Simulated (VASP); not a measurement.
# Ge (P-3m1) in VASP: single point with PBEsol

Aim: the single point of Ge with PBEsol.

Program: VASP 6.6.1. These are calculated values, not measurements. Logs are shortened: lines on timing, memory, paths and dates and some standing lists are left out, and cuts for length are marked.

## Step 1: The cell of the first run

It takes space group P-3m1 (No. 164, trigonal). The conventional cell has a = 3.997 Å, b = 3.997 Å, c = 6.596 Å, α = 90.00°, β = 90.00°, γ = 120.00°. Ge (site symmetry 3m) has 4 Ge at 2.47 to 2.48 Å within 3.3 Å. Ge (site symmetry 3m) has 4 Ge at 2.43 to 2.47 Å within 3.2 Å.

## Step 2: Single point, PBEsol (atoms displaced along a vibrational mode)

The input, INCAR:

```
SYSTEM = Ge
PREC = Accurate
ENCUT = 520
EDIFF = 1E-6
ISMEAR = 0
SIGMA = 0.15
LREAL = .False.
LASPH = .True.
NELM = 80
ALGO = Normal
ISIF = 2
LWAVE = .False.
LCHARG = .False.
GGA = PS
NBANDS = 36
```

The input, KPOINTS:

```
regular mesh
0
Gamma
  12 12 8
  0 0 0
```

The input, POSCAR:

```
Ge
1.0
    3.9969678642      0.0000000000      0.0000000000
   -1.9984839321      3.4614757085      0.0000000000
    0.0000000000      0.0000000000      6.5963651330
Ge
4
Direct
    0.6666666667      0.3333333333      0.0685968056
    0.3333333333      0.6666666667      0.5572269074
    0.6666666667      0.3333333333      0.4427730926
    0.3333333333      0.6666666667      0.9314031944
```

Potentials or basis: VASP PAW PBE potentials, release 64 (Ge_d).

The run is started by

```sh
cat potpaw_PBE.64/Ge_d/POTCAR > POTCAR
mpirun -np 1 vasp_std > vasp.out
```

OUTCAR:

```text
SYSTEM = Ge
   PREC = Accurate
   ENCUT = 520
   EDIFF = 1E-6
   ISMEAR = 0
   LREAL = .False.
   LASPH = .True.
   NELM = 80
   ISIF = 2
   GGA = PS

 ion  position               nearest neighbor table
   1  0.667  0.333  0.069-   3 2.47   4 2.48   4 2.48   4 2.48
   2  0.333  0.667  0.557-   3 2.43   3 2.43   3 2.43   4 2.47
   3  0.667  0.333  0.443-   2 2.43   2 2.43   2 2.43   1 2.47
   4  0.333  0.667  0.931-   2 2.47   1 2.48   1 2.48   1 2.48

  LATTYP: Found a hexagonal cell.
 ALAT       =     3.9969678642
 C/A-ratio  =     1.6503422987

  Lattice vectors:

 A1 = (   3.9969678642,   0.0000000000,   0.0000000000)
 A2 = (  -1.9984839321,   3.4614757085,   0.0000000000)
 A3 = (   0.0000000000,   0.0000000000,   6.5963651330)

Analysis of symmetry for initial positions (statically):
=====================================================================
 Subroutine PRICEL returns:
 Original cell was already a primitive cell.

 Routine SETGRP: Setting up the symmetry group for a
 hexagonal supercell.

 Subroutine GETGRP returns: Found 12 space group operations
 (whereof 12 operations were pure point group operations)
 out of a pool of 24 trial point group operations.

The static configuration has the point symmetry D_3d.

Analysis of symmetry for dynamics (positions and initial velocities):
=====================================================================
 Subroutine PRICEL returns:
 Original cell was already a primitive cell.

 Routine SETGRP: Setting up the symmetry group for a
 hexagonal supercell.

 Subroutine GETGRP returns: Found 12 space group operations
 (whereof 12 operations were pure point group operations)
 out of a pool of 24 trial point group operations.

The dynamic configuration has the point symmetry D_3d.

 Subroutine INISYM returns: Found 12 space group operations
 (whereof 12 operations are pure point group operations),
 and found     1 'primitive' translations

----------------------------------------------------------------------------------------

                                     Primitive cell

  volume of cell :      91.2634

  direct lattice vectors                    reciprocal lattice vectors
[... 87 lines left out ...]
   LSORBIT =      F    spin-orbit coupling
   LASPH  =      T    aspherical Exc in radial PAW
   ENCUT  =  520.0 eV  38.22 Ry    6.18 a.u.   7.43  7.43 12.26*2*pi/ulx,y,z
   NELM   =     80;   NELMIN=  2; NELMDL= -5     # of ELM steps
   EDIFF  = 0.1E-05   stopping-criterion for ELM
   LREAL  =      F    real-space projection
   EDIFFG = 0.1E-04   stopping-criterion for IOM
   NSW    =      0    number of steps for IOM
   IBRION =     -1    ionic relax: 0-MD 1-quasi-New 2-CG
   NFREE  =      0    steps in history (QN), initial steepest desc. (CG)
   ISIF   =      2    stress and relaxation
   ISYM   =      2    0-nonsym 1-usesym 2-fastsym
   POTIM  = 0.5000    time-step for ionic-motion
   TEBEG  =    0.0;   TEEND  =   0.0 temperature during run
   PSTRESS=    0.0 pullay stress
   NELECT =      56.0000    total number of electrons
   NUPDOWN=      -1.0000    fix difference up-down
   EMIN   =  10.00;   EMAX   =-10.00  energy-range for DOS
   EFERMI =   0.00;   METHOD = LEGACY
   ISMEAR =     0;   SIGMA  =   0.15  broadening in eV -4-tet -1-fermi 0-gaus
   EFERMI_NEDOS =   21; number of points for ismear=-14 and -15
   IALGO  =     38    algorithm
   IMIX   =      4    mixing-type and parameters
     AMIX     =   0.40;   BMIX     =  1.00
     AMIX_MAG =   1.60;   BMIX_MAG =  1.00
  volume/ion in A,a.u.               =      22.82       153.97
  Fermi-wavevector in a.u.,A,eV,Ry     =   1.391144  2.628880 26.331090  1.935281
  Thomas-Fermi vector in A             =   2.515011
   LORBIT       =      0    0 simple, 1 ext, 2 COOP (PROOUT), +10 PAW based schemes
   GGA     = PS    functional components
   LHFCALC =     F    Hartree Fock is set to
   AEXX    =    0.0000 exact exchange contribution
   IVDW    =     0    specifies the selected vdW correction
   LEPSILON=     F    determine dielectric tensor
   LRPA    =     F    only Hartree local field effects (RPA)
 non-spin polarized calculation
 Gauss-broadening in eV      SIGMA  =   0.15
  energy-cutoff  :      520.00
  volume of cell :       91.26
 maximum number of plane-waves:      2491
 NGX is ok and might be reduce to    30

 number of electron      56.0000047 magnetization

 Free energy of the ion-electron system (eV)
  ---------------------------------------------------
  ext. energy  EPLUGINS =         0.00000000
  ---------------------------------------------------
  free energy    TOTEN  =       -19.65178647 eV

  energy without entropy =      -19.64987676  energy(sigma->0) =      -19.65083161

 E-fermi :   4.8916     XC(G=0): -10.0880

 val. band max:        4.8597516611   @ k =   0.0000   0.0000   0.0000
 cond. band min:       4.8995856069   @ k =   0.0000   0.0000   0.1250
 fundamental gap:      0.0398339458
 Fermi energy:         4.8915827923

 k-point     1 :       0.0000    0.0000    0.0000
  band No.  band energies     occupation
      1     -20.1235      2.00000
      2     -20.1235      2.00000
      3     -20.0544      2.00000
      4     -20.0544      2.00000
      5     -20.0422      2.00000
      6     -20.0068      2.00000
[... 925 lines left out ...]
     35      10.3733      0.00000
     36      10.8727      0.00000

 [... further k-points ...]

------------------------ aborting loop because EDIFF is reached ----------------------------------------

  FORCE on cell =-STRESS in cart. coord.  units (eV):
  Direction    XX          YY          ZZ          XY          YZ          ZX
  --------------------------------------------------------------------------------------
  -------------------------------------------------------------------------------------
  Total       -0.0179176     -0.0179176     -0.1315595      0.0000000      0.0000000      0.0000000
  in kB       -0.3145532     -0.3145532     -2.3095973      0.0000000      0.0000000      0.0000000
  external PRESSURE =      -0.9795679 kB  Pullay stress =       0.0000000 kB

 VOLUME and BASIS-vectors are now :
 -----------------------------------------------------------------------------
  energy-cutoff  :      520.00
  volume of cell :       91.26
      direct lattice vectors                 reciprocal lattice vectors
     3.996967864  0.000000000  0.000000000     0.250189652  0.144447063  0.000000000
    -1.998483932  3.461475709  0.000000000     0.000000000  0.288894126  0.000000000
     0.000000000  0.000000000  6.596365133     0.000000000  0.000000000  0.151598643

 POSITION                                       TOTAL-FORCE (eV/Angst)
 -----------------------------------------------------------------------------------
      1.99848      1.15383      0.45249        -0.000000      0.000000     -0.465632
     -0.00000      2.30765      3.67567         0.000000     -0.000000      0.422217
      1.99848      1.15383      2.92069        -0.000000      0.000000     -0.422217
     -0.00000      2.30765      6.14388         0.000000     -0.000000      0.465632
 -----------------------------------------------------------------------------------
    total drift:                               -0.000000      0.000000      0.000000

  FREE ENERGIE OF THE ION-ELECTRON SYSTEM (eV)
  ---------------------------------------------------
  free  energy   TOTEN  =       -19.6517864665 eV

  energy  without entropy=      -19.6498767613  energy(sigma->0) =      -19.65083161
```

stdout:

```text
POSCAR found type information on POSCAR Ge
 POSCAR found :  1 types and       4 ions
 scaLAPACK will be used
 -----------------------------------------------------------------------------
|                                                                             |
|                                                                             |
|     You enforced a specific xc type in the INCAR file but a different       |
|     I HOPE YOU KNOW WHAT YOU ARE DOING!                                     |
|                                                                             |
 -----------------------------------------------------------------------------

 LDA part: xc-table for (Slater+PW92), standard interpolation
 POSCAR, INCAR and KPOINTS ok, starting setup
 FFT: planning ... GRIDC
 FFT: planning ... GRID_SOFT
 FFT: planning ... GRID
 WAVECAR not read
 entering main loop
```

It took 5 min on 1 thread of AMD EPYC 7R13 (Zen 3), shared host; peak memory 0.38 GiB.

Results:

- Free energy: -19.6518 eV
- Pressure: -0.1 GPa
- Largest force: 0.466 eV/Å
- Band gap on the k mesh: zero (bands 28 and 29 overlap by 0.07 eV)

Forces in eV/Å, atoms in the order of the input:
```
Ge   0.000  0.000 -0.466
Ge   0.000  0.000  0.422
Ge   0.000  0.000 -0.422
Ge   0.000  0.000  0.466
```

Levels at points of the mesh, in eV from the Fermi level:
| k point | band 26 | band 27 | band 28 | band 29 | band 30 | band 31 |
| --- | --- | --- | --- | --- | --- | --- |
| (0.00, 0.00, 0.00) | -0.28 | -0.21 | -0.03 | 0.11 | 0.11 | 2.18 |
| (0.50, 0.00, 0.00) | -3.17 | -2.90 | -1.46 | 0.38 | 1.57 | 3.43 |
| (0.00, 0.00, 0.50) | -1.16 | -0.67 | -0.67 | 0.28 | 0.89 | 3.17 |
| (0.50, 0.00, 0.50) | -2.65 | -2.56 | -2.22 | 0.36 | 0.45 | 1.84 |

Caveat: the cell differs from its parent crystal (atoms displaced along a vibrational mode); semilocal functionals underestimate gaps, and a narrow one can read as zero; the PAW data sets were made with another functional, which shifts forces and pressure a little.

The gap in the log of VASP goes by the Fermi energy; the results here count the filled bands.